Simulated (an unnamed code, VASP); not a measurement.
## SiO2 in VASP and in the unnamed code

File INCAR:

```
PREC = Accurate
ENCUT = 600
EDIFF = 1E-6
ISMEAR = -1
SIGMA = 0.05
LREAL = False
LASPH = True
NELM = 120
ALGO = Normal
ISIF = 2
LWAVE = False
LCHARG = True
GGA = B5
ALDAX = 1.0
AGGAX = 1.0
AGGAC = 1.0
ALDAC = 0.0
LELF = True
LVHAR = True
NBANDS = 25
GGA_COMPAT = False
```

Contents of KPOINTS:

```
Automatic mesh
0
Gamma
  8 8 8
```

File POSCAR:

```
SiO2
1.0
   -2.4772904627      2.4772904627      3.6556712422
    2.4772904627     -2.4772904627      3.6556712422
    2.4772904627      2.4772904627     -3.6556712422
Si O
2 4
Direct
    0.7500000000      0.2500000000      0.5000000000
    0.0000000000      0.0000000000      0.0000000000
    0.8750000000      0.0282138700      0.6532138700
    0.7782138700      0.1250000000      0.1532138700
    0.9717861300      0.6250000000      0.8467861300
    0.3750000000      0.2217861300      0.3467861300
```

File input.yaml:

```yaml
crystal:
  lattice:
    - [-2.4772904627, 2.4772904627, 3.6556712422]
    - [2.4772904627, -2.4772904627, 3.6556712422]
    - [2.4772904627, 2.4772904627, -3.6556712422]
  atoms:
    - { symbol: Si, position: [0.75, 0.25, 0.5] }
    - { symbol: Si, position: [0.0, 0.0, 0.0] }
    - { symbol: O, position: [0.875, 0.02821387, 0.65321387] }
    - { symbol: O, position: [0.77821387, 0.125, 0.15321387] }
    - { symbol: O, position: [0.97178613, 0.625, 0.84678613] }
    - { symbol: O, position: [0.375, 0.22178613, 0.34678613] }
hamiltonian:
  xc: blyp
  pseudopotentials: { kind: paw }
kpoints:
  mp_grid: { grid: [8, 8, 8] }
  band_path:
    path:
      - [[0.0, 0.0, 0.0], [0.0, 0.0, 0.5], [-0.2296093669, 0.2296093669, 0.5], [-0.3648046834, 0.3648046834, 0.3648046834], [0.0, 0.0, 0.0], [0.5, 0.5, -0.5], [0.3648046834, 0.6351953166, -0.3648046834], [0.0, 0.5, 0.0], [0.25, 0.25, 0.25], [0.5, 0.5, -0.2296093669], [0.5, 0.5, -0.5]]
      - [[0.0, 0.0, 0.5], [0.25, 0.25, 0.25]]
    npoints: 14
scf:
  occupations: { method: fermi_dirac, width: 0.05 }
  n_extra_bands: 15
output:
  forces: true
  stress: true
  eigenvalues: true
  fatbands: false
```

Alike in both runs: functional BLYP; k mesh 8 × 8 × 8; occupations fermi-dirac, width 0.05 eV; no spin polarisation.

|  | VASP | unnamed code |
| --- | --- | --- |
| version | VASP 6.6.1 | unnamed code |
| potentials or method | VASP PAW PBE potentials, release 64 (Si, O) | unnamed-code PAW |
| plane-wave cutoff (eV) | 600 | 420 |
| valence electrons in the cell | 32 | 32 |
| task | single point | band structure |

|  | VASP | unnamed code | unnamed code less VASP |
| --- | --- | --- | --- |
| gap on the k mesh at the Fermi level (eV) | 5.94 | 5.94 | -0.005 |
| least direct gap on the mesh (eV) | 5.94 | 5.94 | -0.005 |
| pressure (GPa) | 6.1 | 5.6 | -0.58 |
| rms of the force components (eV/Å) | 0.151 | 0.131 | -0.0199 |

VASP's potentials were made for PBE, not for BLYP. Atom by atom the forces differ by 0.020 eV/Å (rms over components). With one functional, cell and mesh, what is left measures potentials, basis and numerics.

How long it took:

- unnamed code: 19 s of wall time on 2 threads of an Arm Neoverse V2, started by `dft run input.yaml --threads 2 --pin off --max-ram 5632MiB --backend cpu --events-out ev --progress --plain --runs-dir out`.

Each time is that of a single run on a shared host, so it is rough. A time includes anything else that the run computed. The unnamed code was a development build. These times show the scale of the cost.
